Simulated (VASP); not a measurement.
**Pd: single point with PBE**

Pd:

```
Pd
1.0
     2.62567    0.00000    0.00000
    -1.31284    2.27390    0.00000
     0.00000    0.00000    2.56008
Pd
1
Direct
  0.00000 0.00000 0.00000
```

This isn't the form of Pd at room conditions, which is fcc.

```
Program                : VASP 6.6.1
Task                   : single point
Functional             : PBE
Potentials or basis    : VASP PAW PBE potentials, release 64 (Pd)
Cutoff                 : 500 eV
k mesh                 : 16 × 16 × 15
Occupations            : fermi-dirac, width 0.08 eV
Spin                   : no spin polarisation
Dipole correction      : no
Further INCAR settings : ALGO = Normal; EDIFF = 1e-06; NBANDS = 11
```

```
Pressure               : 14.4 GPa
Band gap on the k mesh : zero (bands 5 and 6 overlap by 2.14 eV)
```

Stress tensor (GPa, compression positive):
```
14.45  0.00  0.00
 0.00 14.45  0.00
 0.00  0.00 14.33
```

Levels at points of the mesh, in eV from the Fermi level:
```
           k point  band 1  band 2  band 3  band 4  band 5  band 6  band 7  band 8  band 9  band 10
(0.00, 0.00, 0.00)   -6.97   -5.18   -2.95   -2.95    0.04    0.04   16.23   17.56   23.37    23.37
(0.50, 0.00, 0.00)   -5.57   -4.13   -1.92   -0.37    0.38    1.00    7.09   15.27   19.92    22.89
```

It took 49 s on 1 thread of Intel Xeon 8259CL, on a shared host, peak memory 0.16 GiB.

Caveat: the cell stands under pressure.
